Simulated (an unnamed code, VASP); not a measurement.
One calculation of K2ScZnC6N6, two programs

Contents of INCAR:

```
SYSTEM = K2ScZnC6N6
  PREC = Accurate
  ENCUT = 600
  EDIFF = 1E-7
  ISMEAR = 0
  SIGMA = 0.1
  LREAL = Auto
  LASPH = .True.
  NELM = 80
  ALGO = Normal
  ISIF = 3
  LWAVE = .False.
  LCHARG = .False.
  GGA = PE
  IBRION = 2
  NSW = 90
  EDIFFG = -0.04
```

KPOINTS

```
Automatic mesh
0
Gamma
  4 4 4
  0 0 0
```

The input POSCAR:

```
K2ScZnC6N6
1.0
    0.0000000000      5.1995000000      5.1995000000
    5.1995000000      0.0000000000      5.1995000000
    5.1995000000      5.1995000000      0.0000000000
K Sc Zn C N
2 1 1 6 6
Direct
    0.2500000000      0.2500000000      0.2500000000
    0.7500000000      0.7500000000      0.7500000000
    0.0000000000      0.0000000000      0.0000000000
    0.5000000000      0.5000000000      0.5000000000
    0.8055582300      0.1944417700      0.1944417700
    0.1944417700      0.8055582300      0.1944417700
    0.1944417700      0.1944417700      0.8055582300
    0.1944417700      0.8055582300      0.8055582300
    0.8055582300      0.1944417700      0.8055582300
    0.8055582300      0.8055582300      0.1944417700
    0.6930474100      0.3069525900      0.3069525900
    0.3069525900      0.6930474100      0.3069525900
    0.3069525900      0.3069525900      0.6930474100
    0.3069525900      0.6930474100      0.6930474100
    0.6930474100      0.3069525900      0.6930474100
    0.6930474100      0.6930474100      0.3069525900
```

Input for the unnamed code:

```yaml
crystal:
  lattice:
    - [0.0, 5.1995, 5.1995]
    - [5.1995, 0.0, 5.1995]
    - [5.1995, 5.1995, 0.0]
  atoms:
    - { symbol: K, position: [0.25, 0.25, 0.25] }
    - { symbol: K, position: [0.75, 0.75, 0.75] }
    - { symbol: Sc, position: [0.0, 0.0, 0.0] }
    - { symbol: Zn, position: [0.5, 0.5, 0.5] }
    - { symbol: C, position: [0.80555823, 0.19444177, 0.19444177] }
    - { symbol: C, position: [0.19444177, 0.80555823, 0.19444177] }
    - { symbol: C, position: [0.19444177, 0.19444177, 0.80555823] }
    - { symbol: C, position: [0.19444177, 0.80555823, 0.80555823] }
    - { symbol: C, position: [0.80555823, 0.19444177, 0.80555823] }
    - { symbol: C, position: [0.80555823, 0.80555823, 0.19444177] }
    - { symbol: "N", position: [0.69304741, 0.30695259, 0.30695259] }
    - { symbol: "N", position: [0.30695259, 0.69304741, 0.30695259] }
    - { symbol: "N", position: [0.30695259, 0.30695259, 0.69304741] }
    - { symbol: "N", position: [0.30695259, 0.69304741, 0.69304741] }
    - { symbol: "N", position: [0.69304741, 0.30695259, 0.69304741] }
    - { symbol: "N", position: [0.69304741, 0.69304741, 0.30695259] }
basis:
  ecutwfc: 420
kpoints:
  mp_grid: { grid: [4, 4, 4] }
hamiltonian:
  xc: pbe
scf:
  occupations: { method: gaussian, width: 0.1 }
  lower_state_search: "off"
output:
  forces: true
  stress: true
  eigenvalues: true
relax:
  adjacent_minimum: "off"
  f_tol: 0.04
  max_steps: 70
  cell: { stress_tol: 0.4 }
```

Alike in both runs: task relaxation of cell and atoms; functional PBE; k mesh 4 × 4 × 4; occupations gaussian, width 0.1 eV; no spin polarisation.

```csv
,VASP,unnamed code
version,VASP 6.6.1,unnamed code
potentials or method,"VASP PAW PBE potentials, release 64 (K_sv, Sc_sv, Zn, C, N), cutoff 600 eV","scalar-relativistic, plane waves, PAW"
valence electrons in the cell,95,95
```

```tsv
	VASP	unnamed code	unnamed code less VASP
gap on the k mesh at the Fermi level, each at its own relaxed structure (eV)	none	none	-
relaxed volume (Å³/atom)	22.31	22.02	-0.296
relaxed cell length with the largest relative difference (Å)	7.963	7.927	-0.0354
```

A gap of «none» marks a metal or a gap that the smearing closes.

Noted on VASP's run: the standard files for N, O and F lose accuracy on very short bonds; the volume moved by over 15 %.

Cost of the runs:

|  | unnamed code | VASP |
| --- | --- | --- |
| wall time | 76 s | not given |
| run on | 1 thread | 1 core |
| processor | AMD EPYC 7B13 (Zen 3) | Intel Xeon 6975P-C (Granite Rapids) |
| launch command | `dft run input.yaml --threads 1 --pin off --max-ram 2560MiB --backend cpu --events-out ev --progress --plain --runs-dir out` | `mpirun -np 1 vasp_std > vasp.out` |

Each time is that of a single run on a host shared with other jobs, which can slow it. The unnamed code's time covers its whole relaxation, of 7 steps. The unnamed code was a development build. These times show the scale of the cost.
